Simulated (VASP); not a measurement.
# BN (P6_3mc) in VASP: single point with r2SCAN

Aim: the single point of BN with r2SCAN.

Everything below comes from runs of VASP 6.6.1. Logs are shortened: lines on timing, memory, paths and dates and some standing lists are left out, and cuts for length are marked.

## 1. The cell of the first run

Symmetry: P6_3mc, No. 186, hexagonal system. Conventional cell: a = 2.543 Å, b = 2.543 Å, c = 4.207 Å, α = 90.00°, β = 90.00°, γ = 120.00°. Within 2.1 Å of B (site symmetry 3m) lie 4 N at 1.56 to 1.58 Å. Within 2.1 Å of N (site symmetry 3m) lie 4 B at 1.56 to 1.58 Å.

## 2. Single point, r2SCAN

Contents of POSCAR:

```
BN
1.0
    2.5433275255      0.0000000000      0.0000000000
   -1.2716637627      2.2025862472      0.0000000000
    0.0000000000      0.0000000000      4.2068499754
B N
2 2
Direct
    0.3333333333      0.6666666667     -0.0003036442
    0.6666666667      0.3333333333      0.4996963558
    0.3333333333      0.6666666667      0.3743036442
    0.6666666667      0.3333333333      0.8743036442
```

Contents of INCAR.step1:

```
SYSTEM = BN
PREC = Accurate
ENCUT = 1460
ISMEAR = 0
SIGMA = 0.02
LREAL = .FALSE.
LASPH = .TRUE.
NELM = 120
NBANDS = 16
GGA = PE
ALGO = Normal
EDIFF = 1E-5
LWAVE = .TRUE.
LCHARG = .FALSE.
GGA_COMPAT = .FALSE.
```

Contents of INCAR.step2:

```
SYSTEM = BN
PREC = Accurate
ENCUT = 1460
EDIFF = 1E-6
ISMEAR = 0
SIGMA = 0.02
LREAL = .FALSE.
LASPH = .TRUE.
NELM = 120
ALGO = Normal
ISIF = 2
LWAVE = .FALSE.
LCHARG = .FALSE.
METAGGA = R2SCAN
LMIXTAU = .TRUE.
NBANDS = 16
ISTART = 1
GGA_COMPAT = .FALSE.
```

Contents of KPOINTS:

```
Automatic mesh
0
G
  9 9 6
  0 0 0
```

Potentials or basis: VASP PAW PBE potentials, release 64 (B_h, N_h).

Run with:

```console
$ cat potpaw_PBE.64/B_h/POTCAR potpaw_PBE.64/N_h/POTCAR > POTCAR
$ cp INCAR.step1 INCAR
$ mpirun -np 1 vasp_std > vasp.out
$ cp INCAR.step2 INCAR
$ mpirun -np 1 vasp_std > vasp.out
```

OUTCAR:

```text
SYSTEM = BN
   PREC = Accurate
   ENCUT = 1460
   EDIFF = 1E-6
   ISMEAR = 0
   LREAL = .FALSE.
   LASPH = .TRUE.
   NELM = 120
   ISIF = 2
   METAGGA = R2SCAN
   ISTART = 1

 ion  position               nearest neighbor table
   1  0.333  0.667  1.000-
   2  0.667  0.333  0.500-
   3  0.333  0.667  0.374-
   4  0.667  0.333  0.874-

  LATTYP: Found a hexagonal cell.
 ALAT       =     2.5433275255
 C/A-ratio  =     1.6540732301

  Lattice vectors:

 A1 = (   2.5433275255,   0.0000000000,   0.0000000000)
 A2 = (  -1.2716637627,   2.2025862472,   0.0000000000)
 A3 = (   0.0000000000,   0.0000000000,   4.2068499754)

Analysis of symmetry for initial positions (statically):
=====================================================================
 Subroutine PRICEL returns:
 Original cell was already a primitive cell.

 Routine SETGRP: Setting up the symmetry group for a
 hexagonal supercell.

 Subroutine GETGRP returns: Found 12 space group operations
 (whereof  6 operations were pure point group operations)
 out of a pool of 24 trial point group operations.

The static configuration has the point symmetry C_3v.
 The point group associated with its full space group is C_6v.

Analysis of symmetry for dynamics (positions and initial velocities):
=====================================================================
 Subroutine PRICEL returns:
 Original cell was already a primitive cell.

 Routine SETGRP: Setting up the symmetry group for a
 hexagonal supercell.

 Subroutine GETGRP returns: Found 12 space group operations
 (whereof  6 operations were pure point group operations)
 out of a pool of 24 trial point group operations.

The dynamic configuration has the point symmetry C_3v.
 The point group associated with its full space group is C_6v.

 Subroutine INISYM returns: Found 12 space group operations
 (whereof  6 operations are pure point group operations),
 and found     1 'primitive' translations

----------------------------------------------------------------------------------------

                                     Primitive cell

  volume of cell :      23.5663

  direct lattice vectors                    reciprocal lattice vectors
     2.543327526  0.000000000  0.000000000     0.393185695  0.227005867  0.000000000
    -1.271663763  2.202586247  0.000000000     0.000000000  0.454011733  0.000000000
     0.000000000  0.000000000  4.206849975     0.000000000  0.000000000  0.237707550

  length of vectors
     2.543327526  2.543327525  4.206849975     0.454011733  0.454011733  0.237707550

  position of ions in fractional coordinates (direct lattice)
     0.333333333  0.666666667  0.999696356
     0.666666667  0.333333333  0.499696356
     0.333333333  0.666666667  0.374303644
     0.666666667  0.333333333  0.874303644

  ion indices of the primitive-cell ions
   primitive index   ion index
                 1           1
                 2           2
                 3           3
                 4           4

----------------------------------------------------------------------------------------

 KPOINTS: Automatic mesh

Automatic generation of k-mesh.
 Grid dimensions read from file:
 generate k-points for:    9    9    6

 Generating k-lattice:

  Cartesian coordinates                     Fractional coordinates (reciprocal lattice)
     0.043687299  0.025222874  0.000000000     0.111111111 -0.000000000  0.000000000
     0.000000000  0.050445748  0.000000000     0.000000000  0.111111111  0.000000000
     0.000000000  0.000000000  0.039617925     0.000000000  0.000000000  0.166666667

  Length of vectors
     0.050445748  0.050445748  0.039617925

  Shift w.r.t. Gamma in fractional coordinates (k-lattice)
     0.000000000  0.000000000  0.000000000

 Subroutine IBZKPT returns following result:
 ===========================================

 Found     48 irreducible k-points:

 Following reciprocal coordinates:
            Coordinates               Weight
  0.000000  0.000000  0.000000      1.000000
  0.111111  0.000000  0.000000      6.000000
  0.222222  0.000000  0.000000      6.000000
  0.333333  0.000000  0.000000      6.000000
  0.444444  0.000000  0.000000      6.000000
  0.111111  0.111111  0.000000      6.000000
[... 16 lines left out ...]
  0.333333  0.222222  0.166667     24.000000
  0.333333  0.333333  0.166667      4.000000
 [... further k-points ...]
   k-points           NKPTS =     48   k-points in BZ     NKDIM =     48   number of bands    NBANDS=     16
   number of dos      NEDOS =    301   number of ions     NIONS =      4
   total plane-waves  NPLWV =  55296
   dimension x,y,z NGX =    32 NGY =   32 NGZ =   54
   dimension x,y,z NGXF=    64 NGYF=   64 NGZF=  108
   ions per type =               2   2
   NGX,Y,Z   is equivalent  to a cutoff of  20.92, 20.92, 21.34 a.u.
   NGXF,Y,Z  is equivalent  to a cutoff of  41.83, 41.83, 42.68 a.u.
 SYSTEM =  BN
   PREC   = accura    normal or accurate (medium, high low for compatibility)
   ISTART =      1    job   : 0-new  1-cont  2-samecut
   ICHARG =      0    charge: 1-file 2-atom 10-const
   ISPIN  =      1    spin polarized calculation?
   LNONCOLLINEAR =      F non collinear calculations
   LSORBIT =      F    spin-orbit coupling
   LASPH  =      T    aspherical Exc in radial PAW
   ENCUT  = 1460.0 eV 107.31 Ry   10.36 a.u.   7.92  7.92 13.11*2*pi/ulx,y,z
   NELM   =    120;   NELMIN=  2; NELMDL=  0     # of ELM steps
   EDIFF  = 0.1E-05   stopping-criterion for ELM
   LREAL  =      F    real-space projection
   EDIFFG = 0.1E-04   stopping-criterion for IOM
   NSW    =      0    number of steps for IOM
   IBRION =     -1    ionic relax: 0-MD 1-quasi-New 2-CG
   NFREE  =      0    steps in history (QN), initial steepest desc. (CG)
   ISIF   =      2    stress and relaxation
   ISYM   =      2    0-nonsym 1-usesym 2-fastsym
   POTIM  = 0.5000    time-step for ionic-motion
   TEBEG  =    0.0;   TEEND  =   0.0 temperature during run
   PSTRESS=    0.0 pullay stress
   NELECT =      16.0000    total number of electrons
   NUPDOWN=      -1.0000    fix difference up-down
   EMIN   =  10.00;   EMAX   =-10.00  energy-range for DOS
   EFERMI =   0.00;   METHOD = LEGACY
   ISMEAR =     0;   SIGMA  =   0.02  broadening in eV -4-tet -1-fermi 0-gaus
   EFERMI_NEDOS =   21; number of points for ismear=-14 and -15
   IALGO  =     38    algorithm
   IMIX   =      4    mixing-type and parameters
     AMIX     =   0.40;   BMIX     =  1.00
     AMIX_MAG =   1.60;   BMIX_MAG =  1.00
  volume/ion in A,a.u.               =       5.89        39.76
  Fermi-wavevector in a.u.,A,eV,Ry     =   1.438856  2.719044 28.168242  2.070307
  Thomas-Fermi vector in A             =   2.557777
   LORBIT       =      0    0 simple, 1 ext, 2 COOP (PROOUT), +10 PAW based schemes
   METAGGA = R2SCAN    functional components
   LHFCALC =     F    Hartree Fock is set to
   AEXX    =    0.0000 exact exchange contribution
   IVDW    =     0    specifies the selected vdW correction
   LEPSILON=     F    determine dielectric tensor
   LRPA    =     F    only Hartree local field effects (RPA)
 non-spin polarized calculation
 Gauss-broadening in eV      SIGMA  =   0.02
  energy-cutoff  :     1460.00
  volume of cell :       23.57
 maximum number of plane-waves:      3018
 NGX is ok and might be reduce to    32

 number of electron      16.0000000 magnetization

 Free energy of the ion-electron system (eV)
  ---------------------------------------------------
  ext. energy  EPLUGINS =         0.00000000
  ---------------------------------------------------
  free energy    TOTEN  =       -38.32991065 eV

  energy without entropy =      -38.32991065  energy(sigma->0) =      -38.32991065

 E-fermi :   9.2488     XC(G=0): -13.7594

 val. band max:        9.1205160319   @ k =   0.0000   0.0000   0.0000
 cond. band min:      14.8556135240   @ k =   0.3333   0.3333   0.0000
 fundamental gap:      5.7350974921
 Fermi energy:         9.2488394252

 k-point     1 :       0.0000    0.0000    0.0000
  band No.  band energies     occupation
      1     -12.3722      2.00000
      2      -8.1301      2.00000
      3      -2.2076      2.00000
      4       6.9132      2.00000
      5       6.9132      2.00000
      6       8.8501      2.00000
[... 8 lines left out ...]
     15      21.9163      0.00000
     16      26.5792      0.00000

 k-point     2 :       0.1111    0.0000    0.0000
  band No.  band energies     occupation
      1     -12.0941      2.00000
      2      -7.9191      2.00000
      3      -1.9313      2.00000
      4       5.6843      2.00000
      5       6.4169      2.00000
      6       8.0921      2.00000
[... 8 lines left out ...]
     15      22.7339      0.00000
     16      26.0827      0.00000

 k-point     3 :       0.2222    0.0000    0.0000
  band No.  band energies     occupation
      1     -11.2779      2.00000
      2      -7.3462      2.00000
      3      -1.1237      2.00000
      4       3.0795      2.00000
      5       5.4075      2.00000
      6       5.8043      2.00000
[... 8 lines left out ...]
     15      24.6800      0.00000
     16      25.3527      0.00000

 k-point     4 :       0.3333    0.0000    0.0000
  band No.  band energies     occupation
      1     -10.0000      2.00000
      2      -6.6892      2.00000
      3       0.1228      2.00000
      4       0.5639      2.00000
      5       3.3178      2.00000
      6       4.5031      2.00000
[... 8 lines left out ...]
     15      26.0847      0.00000
     16      26.7971      0.00000
[... 324 lines left out ...]
 k-point    22 :       0.2222    0.2222    0.1667
  band No.  band energies     occupation
      1      -9.1396      2.00000
      2      -6.6822      2.00000
      3       0.2786      2.00000
      4       1.4046      2.00000
      5       2.1736      2.00000
      6       3.3577      2.00000
[... 8 lines left out ...]
     15      25.4209      0.00000
     16      26.6259      0.00000

 k-point    23 :       0.3333    0.2222    0.1667
  band No.  band energies     occupation
      1      -7.8246      2.00000
      2      -6.5603      2.00000
      3      -0.3519      2.00000
      4       0.7672      2.00000
      5       1.8192      2.00000
      6       3.2186      2.00000
[... 8 lines left out ...]
     15      26.2433      0.00000
     16      26.8253      0.00000

 k-point    24 :       0.3333    0.3333    0.1667
  band No.  band energies     occupation
      1      -6.9096      2.00000
      2      -6.9096      2.00000
      3      -0.2324      2.00000
      4       0.9428      2.00000
      5       0.9428      2.00000
      6       3.0748      2.00000
[... 8 lines left out ...]
     15      26.3620      0.00000
     16      26.3620      0.00000

 [... further k-points ...]

------------------------ aborting loop because EDIFF is reached ----------------------------------------

  FORCE on cell =-STRESS in cart. coord.  units (eV):
  Direction    XX          YY          ZZ          XY          YZ          ZX
  --------------------------------------------------------------------------------------
  -------------------------------------------------------------------------------------
  Total       -0.0355100     -0.0355100     -0.0359223     -0.0000000      0.0000000      0.0000000
  in kB       -2.4141739     -2.4141739     -2.4422098     -0.0000000      0.0000000      0.0000000
  external PRESSURE =      -2.4235192 kB  Pullay stress =       0.0000000 kB

 VOLUME and BASIS-vectors are now :
 -----------------------------------------------------------------------------
  energy-cutoff  :     1460.00
  volume of cell :       23.57
      direct lattice vectors                 reciprocal lattice vectors
     2.543327526  0.000000000  0.000000000     0.393185695  0.227005867  0.000000000
    -1.271663763  2.202586247  0.000000000     0.000000000  0.454011733  0.000000000
     0.000000000  0.000000000  4.206849975     0.000000000  0.000000000  0.237707550

 POSITION                                       TOTAL-FORCE (eV/Angst)
 -----------------------------------------------------------------------------------
     -0.00000      1.46839      4.20557         0.000000     -0.000000      0.002676
      1.27166      0.73420      2.10215        -0.000000     -0.000000      0.002676
     -0.00000      1.46839      1.57464        -0.000000      0.000000     -0.002676
      1.27166      0.73420      3.67806         0.000000     -0.000000     -0.002676
 -----------------------------------------------------------------------------------
    total drift:                               -0.000000     -0.000000      0.006968

  FREE ENERGIE OF THE ION-ELECTRON SYSTEM (eV)
  ---------------------------------------------------
  free  energy   TOTEN  =       -38.3299106469 eV

  energy  without entropy=      -38.3299106469  energy(sigma->0) =      -38.32991065
```

It took 4.3 min on 1 thread of Intel Xeon Platinum 8259CL at 2.50GHz (Skylake/Cascade Lake), shared host; peak memory 0.27 GiB.

Results:

```
Free energy            : -38.3299 eV
Pressure               : -0.2 GPa
Band gap on the k mesh : 5.74 eV (least direct gap 8.99 eV)
```

Forces on the atoms (eV/Å):
```
B    0.000  0.000  0.003
B    0.000  0.000  0.003
N    0.000  0.000 -0.003
N    0.000  0.000 -0.003
```

Caveat: the PAW data sets were made with another functional, which shifts forces and pressure a little. A k mesh can miss the band edges.
